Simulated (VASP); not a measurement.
# Si (a cell with a defect) in VASP: further runs

The runs below take Si (a cell with a defect) through single point, with PBE.

Program: VASP 6.6.1. These are calculated values, not measurements. Logs are shortened: lines on timing, memory, paths and dates and some standing lists are left out, and cuts for length are marked.

## Step 1: The cell of the first run

The cell holds a defect, 17 atoms: a = 7.679 Å, b = 7.679 Å, c = 7.679 Å, α = 60.00°, β = 60.00°, γ = 60.00°.

## Step 2: Single point, PBE

INCAR reads:

```
PREC = Accurate
ENCUT = 400
EDIFF = 1E-6
ISMEAR = 0
SIGMA = 0.05
LREAL = False
LASPH = True
NELM = 120
ALGO = Normal
ISIF = 2
LWAVE = False
LCHARG = True
GGA = PE
LELF = True
LVHAR = True
NBANDS = 48
GGA_COMPAT = False
```

KPOINTS reads:

```
Automatic mesh
0
Gamma
  2 2 2
```

POSCAR reads:

```
Si
1.0
    0.0000000000      5.4300000000      5.4300000000
    5.4300000000      0.0000000000      5.4300000000
    5.4300000000      5.4300000000      0.0000000000
Si
17
Direct
   -0.0150055249      0.0383874770     -0.0157018416
    0.1269506446      0.1272804788      0.1262836096
    0.0043989871     -0.0089632597      0.4982656538
    0.1274685083      0.1266721915      0.6116230203
    0.0058739411      0.5059577348      0.0048256906
    0.1090598527      0.6665703499      0.1084020258
    0.0066567219      0.5054782689      0.4758718232
    0.1358971455      0.6191459484      0.6189706262
    0.4989094843     -0.0091312155      0.0037382136
    0.6123643646      0.1262339779      0.1269831492
    0.4994195212     -0.0092325967      0.4989504604
    0.6307227440      0.1020518416      0.6300601289
    0.4764997238      0.5050765193      0.0060225599
    0.6198165746      0.6189802947      0.1350302026
    0.5063557090      0.4756870166      0.5055104052
    0.6199670350      0.6189040516      0.6192659300
    0.8546144567      0.4287365562      0.8542269797
```

Potentials or basis: VASP PAW PBE potentials, release 64 (Si).

Started as:

```console
cat potpaw_PBE.64/Si/POTCAR > POTCAR
mpirun -np 1 vasp_std > vasp.out
```

OUTCAR:

```text
PREC = Accurate
   ENCUT = 400
   EDIFF = 1E-6
   ISMEAR = 0
   LREAL = False
   LASPH = True
   NELM = 120
   ISIF = 2
   GGA = PE

 ion  position               nearest neighbor table
   1  0.985  0.038  0.984-   6 2.33   4 2.35  10 2.35   2 2.35  17 2.45
   2  0.127  0.127  0.126-   9 2.33   3 2.33   1 2.35   5 2.38  17 2.96
   3  0.004  0.991  0.498-   8 2.33   2 2.33   4 2.33  12 2.34
   4  0.127  0.127  0.612-  11 2.33   3 2.33   1 2.35   7 2.38  17 2.97
   5  0.006  0.506  0.005-   6 2.32   2 2.38  17 2.40   8 2.42  14 2.42
   6  0.109  0.667  0.108-   5 2.32   7 2.32  13 2.32   1 2.33
   7  0.007  0.505  0.476-   6 2.32   4 2.38  17 2.39   8 2.42  16 2.43
   8  0.136  0.619  0.619-  15 2.33   3 2.33   5 2.42   7 2.42  17 2.58
   9  0.499  0.991  0.004-  14 2.33   2 2.33  10 2.33  12 2.34
  10  0.612  0.126  0.127-  11 2.33   9 2.33   1 2.35  13 2.38  17 2.97
  11  0.499  0.991  0.499-  16 2.33  10 2.33   4 2.33  12 2.34
  12  0.631  0.102  0.630-  15 2.34   9 2.34   3 2.34  11 2.34
  13  0.476  0.505  0.006-   6 2.32  10 2.38  17 2.39  14 2.42  16 2.43
  14  0.620  0.619  0.135-  15 2.33   9 2.33   5 2.42  13 2.42  17 2.58
  15  0.506  0.476  0.506-   8 2.33  14 2.33  16 2.33  12 2.34
  16  0.620  0.619  0.619-  15 2.33  11 2.33   7 2.43  13 2.43  17 2.57
  17  0.855  0.429  0.854-  13 2.39   7 2.39   5 2.40   1 2.45  16 2.57  14 2.58   8 2.58   2 2.96
                             4 2.97  10 2.97

  LATTYP: Found a face centered cubic cell.
 ALAT       =    10.8600000000

  Lattice vectors:

 A1 = (   0.0000000000,   5.4300000000,   5.4300000000)
 A2 = (   5.4300000000,   0.0000000000,   5.4300000000)
 A3 = (   5.4300000000,   5.4300000000,   0.0000000000)

Analysis of symmetry for initial positions (statically):
=====================================================================
 Subroutine PRICEL returns:
 Original cell was already a primitive cell.

 Routine SETGRP: Setting up the symmetry group for a
 face centered cubic supercell.

 Subroutine GETGRP returns: Found  1 space group operations
 (whereof  1 operations were pure point group operations)
 out of a pool of 48 trial point group operations.

The static configuration has the point symmetry C_1 .

Analysis of symmetry for dynamics (positions and initial velocities):
=====================================================================
 Subroutine PRICEL returns:
 Original cell was already a primitive cell.

 Routine SETGRP: Setting up the symmetry group for a
 face centered cubic supercell.

 Subroutine GETGRP returns: Found  1 space group operations
 (whereof  1 operations were pure point group operations)
 out of a pool of 48 trial point group operations.

The dynamic configuration has the point symmetry C_1 .

 Subroutine INISYM returns: Found  1 space group operations
 (whereof  1 operations are pure point group operations),
 and found     1 'primitive' translations

----------------------------------------------------------------------------------------

                                     Primitive cell

  volume of cell :     320.2060

  direct lattice vectors                    reciprocal lattice vectors
     0.000000000  5.430000000  5.430000000    -0.092081031  0.092081031  0.092081031
     5.430000000  0.000000000  5.430000000     0.092081031 -0.092081031  0.092081031
     5.430000000  5.430000000  0.000000000     0.092081031  0.092081031 -0.092081031

  length of vectors
     7.679179644  7.679179644  7.679179644     0.159489025  0.159489025  0.159489025

  position of ions in fractional coordinates (direct lattice)
     0.984994475  0.038387477  0.984298158
     0.126950645  0.127280479  0.126283610
     0.004398987  0.991036740  0.498265654
     0.127468508  0.126672191  0.611623020
     0.005873941  0.505957735  0.004825691
     0.109059853  0.666570350  0.108402026
[... 9 lines left out ...]
     0.619967035  0.618904052  0.619265930
     0.854614457  0.428736556  0.854226980

  ion indices of the primitive-cell ions
   primitive index   ion index
                 1           1
                 2           2
                 3           3
                 4           4
                 5           5
                 6           6
[... 9 lines left out ...]
                16          16
                17          17

----------------------------------------------------------------------------------------

 KPOINTS: Automatic mesh

Automatic generation of k-mesh.
 Grid dimensions read from file:
 generate k-points for:    2    2    2

 Generating k-lattice:

  Cartesian coordinates                     Fractional coordinates (reciprocal lattice)
    -0.046040516  0.046040516  0.046040516     0.500000000  0.000000000  0.000000000
     0.046040516 -0.046040516  0.046040516     0.000000000  0.500000000  0.000000000
     0.046040516  0.046040516 -0.046040516     0.000000000  0.000000000  0.500000000

  Length of vectors
     0.079744512  0.079744512  0.079744512

  Shift w.r.t. Gamma in fractional coordinates (k-lattice)
     0.000000000  0.000000000  0.000000000

 Subroutine IBZKPT returns following result:
 ===========================================

 Found      8 irreducible k-points:

 Following reciprocal coordinates:
            Coordinates               Weight
  0.000000  0.000000  0.000000      1.000000
  0.500000  0.000000  0.000000      1.000000
  0.000000  0.500000  0.000000      1.000000
  0.000000  0.000000  0.500000      1.000000
  0.500000  0.500000  0.500000      1.000000
  0.500000  0.500000  0.000000      1.000000
  0.000000  0.500000  0.500000      1.000000
  0.500000  0.000000  0.500000      1.000000
   k-points           NKPTS =      8   k-points in BZ     NKDIM =      8   number of bands    NBANDS=     48
   number of dos      NEDOS =    301   number of ions     NIONS =     17
   total plane-waves  NPLWV = 125000
   dimension x,y,z NGX =    50 NGY =   50 NGZ =   50
   dimension x,y,z NGXF=   100 NGYF=  100 NGZF=  100
   ions per type =              17
   NGX,Y,Z   is equivalent  to a cutoff of  10.82, 10.82, 10.82 a.u.
   NGXF,Y,Z  is equivalent  to a cutoff of  21.65, 21.65, 21.65 a.u.
 SYSTEM =  unknown system
   PREC   = accura    normal or accurate (medium, high low for compatibility)
   ISTART =      0    job   : 0-new  1-cont  2-samecut
   ICHARG =      2    charge: 1-file 2-atom 10-const
   ISPIN  =      1    spin polarized calculation?
   LNONCOLLINEAR =      F non collinear calculations
   LSORBIT =      F    spin-orbit coupling
   LASPH  =      T    aspherical Exc in radial PAW
   ENCUT  =  400.0 eV  29.40 Ry    5.42 a.u.  12.52 12.52 12.52*2*pi/ulx,y,z
   NELM   =    120;   NELMIN=  2; NELMDL= -5     # of ELM steps
   EDIFF  = 0.1E-05   stopping-criterion for ELM
   LREAL  =      F    real-space projection
   EDIFFG = 0.1E-04   stopping-criterion for IOM
   NSW    =      0    number of steps for IOM
   IBRION =     -1    ionic relax: 0-MD 1-quasi-New 2-CG
   NFREE  =      0    steps in history (QN), initial steepest desc. (CG)
   ISIF   =      2    stress and relaxation
   ISYM   =      2    0-nonsym 1-usesym 2-fastsym
   POTIM  = 0.5000    time-step for ionic-motion
   TEBEG  =    0.0;   TEEND  =   0.0 temperature during run
   PSTRESS=    0.0 pullay stress
   NELECT =      68.0000    total number of electrons
   NUPDOWN=      -1.0000    fix difference up-down
   EMIN   =  10.00;   EMAX   =-10.00  energy-range for DOS
   EFERMI =   0.00;   METHOD = LEGACY
   ISMEAR =     0;   SIGMA  =   0.05  broadening in eV -4-tet -1-fermi 0-gaus
   EFERMI_NEDOS =   21; number of points for ismear=-14 and -15
   IALGO  =     38    algorithm
   IMIX   =      4    mixing-type and parameters
     AMIX     =   0.40;   BMIX     =  1.00
     AMIX_MAG =   1.60;   BMIX_MAG =  1.00
  volume/ion in A,a.u.               =      18.84       127.11
  Fermi-wavevector in a.u.,A,eV,Ry     =   0.976715  1.845724 12.979587  0.953973
  Thomas-Fermi vector in A             =   2.107356
   LORBIT       =      0    0 simple, 1 ext, 2 COOP (PROOUT), +10 PAW based schemes
   GGA     = PE    functional components
   LHFCALC =     F    Hartree Fock is set to
   AEXX    =    0.0000 exact exchange contribution
   IVDW    =     0    specifies the selected vdW correction
   LEPSILON=     F    determine dielectric tensor
   LRPA    =     F    only Hartree local field effects (RPA)
 non-spin polarized calculation
 Gauss-broadening in eV      SIGMA  =   0.05
  energy-cutoff  :      400.00
  volume of cell :      320.21
 maximum number of plane-waves:      5817
   NGX = 25   NGY = 25   NGZ = 25

 number of electron      67.9999998 magnetization

 Free energy of the ion-electron system (eV)
  ---------------------------------------------------
  ext. energy  EPLUGINS =         0.00000000
  ---------------------------------------------------
  free energy    TOTEN  =       -87.85703862 eV

  energy without entropy =      -87.84729798  energy(sigma->0) =      -87.85216830

 E-fermi :   6.8805     XC(G=0):  -9.6829

 val. band max:        6.7640102939   @ k =   0.0000   0.0000   0.0000
 cond. band min:       6.8944110353   @ k =   0.5000   0.5000   0.0000
 fundamental gap:      0.1304007414
 Fermi energy:         6.8804771619

 k-point     1 :       0.0000    0.0000    0.0000
  band No.  band energies     occupation
      1      -6.2964      2.00000
      2      -3.8202      2.00000
      3      -3.6284      2.00000
      4      -3.6283      2.00000
      5      -3.5230      2.00000
      6      -2.7523      2.00000
[... 38 lines left out ...]
     45       8.2261      0.00000
     46       8.9240      0.00000

 k-point     2 :       0.5000    0.0000    0.0000
  band No.  band energies     occupation
      1      -5.8771      2.00000
      2      -4.9694      2.00000
      3      -3.5925      2.00000
      4      -3.4426      2.00000
      5      -3.3091      2.00000
      6      -2.9691      2.00000
[... 38 lines left out ...]
     45       9.7644      0.00000
     46       9.8820      0.00000

 k-point     3 :       0.0000    0.5000    0.0000
  band No.  band energies     occupation
      1      -5.9099      2.00000
      2      -4.9011      2.00000
      3      -3.5150      2.00000
      4      -3.4248      2.00000
      5      -3.4246      2.00000
      6      -2.9728      2.00000
[... 38 lines left out ...]
     45       9.8498      0.00000
     46      10.0142      0.00000

 k-point     4 :       0.0000    0.0000    0.5000
  band No.  band energies     occupation
      1      -5.8772      2.00000
      2      -4.9692      2.00000
      3      -3.5924      2.00000
      4      -3.4423      2.00000
      5      -3.3091      2.00000
      6      -2.9685      2.00000
[... 38 lines left out ...]
     45       9.7651      0.00000
     46       9.8814      0.00000

 k-point     5 :       0.5000    0.5000    0.5000
  band No.  band energies     occupation
      1      -5.8775      2.00000
      2      -4.9688      2.00000
      3      -3.5919      2.00000
      4      -3.4421      2.00000
      5      -3.3091      2.00000
      6      -2.9675      2.00000
[... 38 lines left out ...]
     45       9.7664      0.00000
     46       9.8814      0.00000

 k-point     6 :       0.5000    0.5000    0.0000
  band No.  band energies     occupation
      1      -5.7497      2.00000
      2      -4.7126      2.00000
      3      -4.0062      2.00000
      4      -3.8762      2.00000
      5      -3.8377      2.00000
      6      -3.6301      2.00000
[... 38 lines left out ...]
     45      10.1466      0.00000
     46      10.3324      0.00000

 k-point     7 :       0.0000    0.5000    0.5000
  band No.  band energies     occupation
      1      -5.7498      2.00000
      2      -4.7123      2.00000
      3      -4.0063      2.00000
      4      -3.8761      2.00000
      5      -3.8374      2.00000
      6      -3.6305      2.00000
[... 38 lines left out ...]
     45      10.1481      0.00000
     46      10.3320      0.00000

 k-point     8 :       0.5000    0.0000    0.5000
  band No.  band energies     occupation
      1      -5.7501      2.00000
      2      -4.7114      2.00000
      3      -4.0064      2.00000
      4      -3.8758      2.00000
      5      -3.8372      2.00000
      6      -3.6314      2.00000
[... 38 lines left out ...]
     45      10.1495      0.00000
     46      10.3295      0.00000
 [bands above 46 left out]

------------------------ aborting loop because EDIFF is reached ----------------------------------------

  FORCE on cell =-STRESS in cart. coord.  units (eV):
  Direction    XX          YY          ZZ          XY          YZ          ZX
  --------------------------------------------------------------------------------------
  -------------------------------------------------------------------------------------
  Total        9.9373647      9.9870103      9.9132947      0.5086141      0.5224608     -0.5755862
  in kB       49.7224277     49.9708336     49.6019919      2.5448929      2.6141760     -2.8799930
  external PRESSURE =      49.7650844 kB  Pullay stress =       0.0000000 kB

 VOLUME and BASIS-vectors are now :
 -----------------------------------------------------------------------------
  energy-cutoff  :      400.00
  volume of cell :      320.21
      direct lattice vectors                 reciprocal lattice vectors
     0.000000000  5.430000000  5.430000000    -0.092081031  0.092081031  0.092081031
     5.430000000  0.000000000  5.430000000     0.092081031 -0.092081031  0.092081031
     5.430000000  5.430000000  0.000000000     0.092081031  0.092081031 -0.092081031

 POSITION                                       TOTAL-FORCE (eV/Angst)
 -----------------------------------------------------------------------------------
      5.55318     10.69326      5.55696        -0.116517      0.121680     -0.118859
      1.37685      1.37506      1.38048        -0.010421     -0.029132     -0.007440
      8.08691      2.72947      5.40522         0.030662     -0.020641      0.036003
      4.00894      4.01327      1.37998         0.029442      0.008598     -0.000998
      2.77355      0.05810      2.77925        -0.028924     -0.109826     -0.032199
      4.20810      1.18082      4.21167        -0.055615      0.060879     -0.055449
[... 9 lines left out ...]
      6.72326      6.72903      6.72707         0.032161     -0.038298      0.030727
      6.96649      9.27901      6.96860        -0.156267      0.176393     -0.149418
 -----------------------------------------------------------------------------------
    total drift:                                0.000117      0.000118      0.000138

  FREE ENERGIE OF THE ION-ELECTRON SYSTEM (eV)
  ---------------------------------------------------
  free  energy   TOTEN  =       -87.8570386230 eV

  energy  without entropy=      -87.8472979834  energy(sigma->0) =      -87.85216830
```

Run time: 3.7 min. Hardware: 1 thread of Intel Xeon 8481C, shared host; peak memory 0.34 GiB.

Results:

```
Free energy            : -87.8570 eV
Pressure               : 5.0 GPa
Largest force          : 0.279 eV/Å
Band gap on the k mesh : zero (bands 34 and 35 overlap by 0.13 eV)
```

Forces on the atoms (eV/Å):
```
Si  -0.117  0.122 -0.119
Si  -0.010 -0.029 -0.007
Si   0.031 -0.021  0.036
Si   0.029  0.009 -0.001
Si  -0.029 -0.110 -0.032
Si  -0.056  0.061 -0.055
Si   0.099  0.017 -0.027
Si   0.028 -0.035  0.032
Si   0.037 -0.019  0.032
Si  -0.002  0.006  0.030
Si   0.023 -0.036  0.026
Si   0.035 -0.041  0.035
Si  -0.024  0.016  0.098
Si   0.035 -0.035  0.029
Si   0.044 -0.042  0.043
Si   0.032 -0.038  0.031
Si  -0.156  0.176 -0.149
```

Levels at points of the mesh, in eV from the Fermi level:
| k point | band 31 | band 32 | band 33 | band 34 | band 35 | band 36 | band 37 | band 38 |
| --- | --- | --- | --- | --- | --- | --- | --- | --- |
| (0.00, 0.00, 0.00) | -0.84 | -0.78 | -0.78 | -0.46 | -0.12 | -0.12 | 0.10 | 0.11 |
| (0.50, 0.00, 0.00) | -1.45 | -1.43 | -1.19 | -0.22 | 0.27 | 0.77 | 0.81 | 0.92 |
| (0.00, 0.50, 0.00) | -1.54 | -1.38 | -1.38 | -0.35 | 0.41 | 0.42 | 1.07 | 1.07 |
| (0.00, 0.00, 0.50) | -1.45 | -1.43 | -1.19 | -0.22 | 0.27 | 0.77 | 0.81 | 0.92 |
| (0.50, 0.50, 0.50) | -1.45 | -1.43 | -1.19 | -0.22 | 0.27 | 0.78 | 0.81 | 0.91 |
| (0.50, 0.50, 0.00) | -1.98 | -1.83 | -0.92 | 0.01 | 0.55 | 1.10 | 1.22 | 1.25 |
| (0.00, 0.50, 0.50) | -1.98 | -1.84 | -0.92 | 0.01 | 0.55 | 1.10 | 1.22 | 1.25 |
| (0.50, 0.00, 0.50) | -1.98 | -1.84 | -0.92 | 0.02 | 0.55 | 1.10 | 1.22 | 1.25 |

Caveat: the k points lie up to 0.50 Å⁻¹ apart.

[end of part 1 of 2]

The gap in the log of VASP goes by the Fermi energy; the results here count the filled bands.